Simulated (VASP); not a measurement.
Here is a VASP 6.6.1 calculation.

INCAR

```
SYSTEM = PaSi2
PREC     = Accurate       ! precision mode
ENCUT    = 520            ! plane-wave cutoff, eV
EDIFF    = 1E-6           ! SCF threshold, eV
ISMEAR   = 0              ! smearing method
SIGMA    = 0.05           ! smearing width, eV
LREAL    = .FALSE.        ! projectors in reciprocal space
LASPH    = .TRUE.         ! aspherical terms in the spheres
NELM     = 150            ! most SCF steps
ALGO     = Normal         ! electronic algorithm
ISIF     = 2              ! what is computed and relaxed
LWAVE    = .FALSE.        ! write WAVECAR
LCHARG   = .TRUE.         ! write CHGCAR
ISPIN    = 2              ! spin polarisation
MAGMOM   = -0.92 0.01 0.01 ! initial moments
LORBIT   = 11             ! projections on sites
LMAXMIX  = 6              ! l up to which the mixer works
LDAU     = .TRUE.         ! DFT+U
LDAUTYPE = 2            
LDAUL    = 3 -1           ! shell
LDAUU    = 3 0            ! U, eV
LDAUJ    = 0 0          
LDAUPRINT= 1            
GGA      = PE             ! functional
LELF     = .TRUE.         ! ELF
LVHAR    = .TRUE.       
NBANDS   = 22             ! bands
```

File KPOINTS:

```
regular mesh
0
G
  12 12 12
  0 0 0
```

POSCAR

```
PaSi2
1.0
   -1.6933208202      1.6933208202      4.9721611515
    1.6933208202     -1.6933208202      4.9721611515
    1.6933208202      1.6933208202     -4.9721611515
Pa Si
1 2
Direct
    0.0000000000      0.0000000000      0.0000000000
    0.3000476557      0.3000476557      0.0000000000
    0.6999523443      0.6999523443      0.0000000000
```

Potentials or basis: VASP PAW PBE potentials, release 64 (Pa, Si).

Command:

```bash
$ cat potpaw_PBE.64/Pa/POTCAR potpaw_PBE.64/Si/POTCAR > POTCAR
$ mpirun -np 1 vasp_std > vasp.out
```

Task: What does it give for the net moment?

Result: 0.00 μB per cell.

Task: What does it give for the largest force?

Result: 0.027 eV/Å.

Task: Predict the pressure.

Result: -1.8 GPa.

Eigenvalues of the final occupation matrices:
```tsv
site	spin	trace	eigenvalues
site 1 f	1	0.44	0.04 0.04 0.05 0.05 0.05 0.09 0.11
site 1 f	2	0.45	0.04 0.04 0.05 0.05 0.05 0.09 0.11
```

Caveat: spin-orbit coupling is left out, which moves the levels of the heavy elements; the U is typed as a test and isn't derived for this compound.

Cost: the PBE+U single point behind this (3 atoms in its input) took 11 min of wall time on one MPI rank of Intel Xeon Platinum 8488C (Sapphire Rapids). The host was shared, so the time is rough.
